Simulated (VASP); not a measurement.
## C41O: single point with PBE+D3(BJ)

C41O, a slab with vacuum:

```
CELL_PARAMETERS angstrom
7.29465 0.00000 0.00000
-3.33177 7.86203 0.00000
0.00000 0.00000 23.58096
ATOMIC_POSITIONS crystal
C 0.25009 0.16670 0.16963
C 0.25009 0.66670 0.16963
C 0.75009 0.16670 0.16963
C 0.75009 0.66670 0.16963
C 0.24991 0.33330 0.16963
C 0.24991 0.83330 0.16963
C 0.74991 0.33330 0.16963
C 0.74991 0.83330 0.16963
C 0.25009 0.41670 0.22189
C 0.25009 0.91670 0.22189
C 0.75009 0.41670 0.22189
C 0.75009 0.91670 0.22189
C 0.24991 0.08330 0.22189
C 0.24991 0.58330 0.22189
C 0.74991 0.08330 0.22189
C 0.74991 0.58330 0.22189
C 0.25001 0.16766 0.27414
C 0.25001 0.66766 0.27414
C 0.75001 0.16766 0.27414
C 0.75001 0.66766 0.27414
C 0.24999 0.33234 0.27414
C 0.24999 0.83234 0.27414
C 0.74999 0.33234 0.27414
C 0.74999 0.83234 0.27414
C 0.25006 0.41832 0.32662
C 0.25006 0.91832 0.32662
C 0.75006 0.41832 0.32662
C 0.75006 0.91832 0.32662
C 0.24994 0.08168 0.32662
C 0.24994 0.58168 0.32662
C 0.74994 0.08168 0.32662
C 0.74994 0.58168 0.32662
C 0.24988 0.17722 0.37450
C 0.24988 0.67722 0.37450
C 0.74988 0.17722 0.37450
C 0.74988 0.67722 0.37450
C 0.25012 0.32278 0.37450
C 0.25012 0.82278 0.37450
C 0.75012 0.32278 0.37450
C 0.75012 0.82278 0.37450
C 0.49988 0.42722 0.53776
O 0.49988 0.42722 0.48899
```

```
Program                : VASP 6.6.1
Task                   : single point
Functional             : PBE
Dispersion             : D3(BJ)
Potentials or basis    : VASP PAW PBE potentials, release 64 (C, O)
Cutoff                 : 520 eV
k mesh                 : 4 × 4 × 1
Occupations            : gaussian, width 0.05 eV
Spin                   : no spin polarisation
Dipole correction      : yes
Further INCAR settings : LREAL = Auto; ALGO = Normal; EDIFF = 1e-06; NBANDS = 112
```

```
Largest force              : 6.694 eV/Å
Band gap on the k mesh     : 0.01 eV (least direct gap 0.03 eV)
Dispersion energy per atom : -0.113 eV
```

Forces on the atoms (eV/Å):
```
C   -2.579  6.077  1.103
C   -2.574  6.077  1.104
C   -2.572  6.077  1.103
C   -2.578  6.075  1.103
C    2.579 -6.077  1.103
C    2.573 -6.077  1.104
C    2.573 -6.077  1.103
C    2.578 -6.074  1.103
C   -0.162  0.380 -1.155
C   -0.161  0.381 -1.158
C   -0.161  0.381 -1.156
C   -0.163  0.379 -1.157
C    0.164 -0.376 -1.156
C    0.161 -0.380 -1.157
C    0.160 -0.380 -1.157
C    0.162 -0.380 -1.156
C    0.005 -0.007  0.011
C    0.002 -0.003  0.017
C    0.003 -0.006  0.017
C    0.001 -0.003  0.016
C    0.002  0.003  0.012
C   -0.002  0.003  0.018
C   -0.003  0.003  0.017
C   -0.004  0.007  0.016
C    0.009  0.020  0.014
C   -0.001  0.022 -0.011
C   -0.002  0.025  0.001
C    0.007  0.016 -0.011
C   -0.016 -0.005 -0.006
C   -0.003 -0.022 -0.010
C   -0.001 -0.016 -0.011
C   -0.004 -0.026  0.005
C    0.028 -0.076  0.043
C    0.033 -0.079  0.050
C    0.027 -0.072  0.058
C    0.036 -0.051  0.024
C   -0.057  0.030 -0.016
C   -0.032  0.078  0.047
C   -0.021  0.065  0.032
C   -0.035  0.067  0.060
C    0.000 -0.008 -0.735
O    0.030  0.032  0.769
```

Levels at points of the mesh, in eV from the valence-band top:
```
           k point  band 83  band 84  band 85  band 86  band 87  band 88
(0.00, 0.00, 0.00)    -0.80    -0.20    -0.03     0.04     0.58     0.64
(0.50, 0.00, 0.00)    -0.91    -0.14    -0.13     0.24     0.25     0.83
(0.00, 0.50, 0.00)    -1.03    -1.02    -1.02     0.58     0.58     0.60
(0.50, 0.50, 0.00)    -1.11    -0.76    -0.76     0.48     0.48     0.70
```

Wall time 5.2 min on 1 × NVIDIA H100 80GB with 1 thread of AMD EPYC 7R13 Processor (Zen 3), with other jobs on the host, peak memory 2.4 GiB.
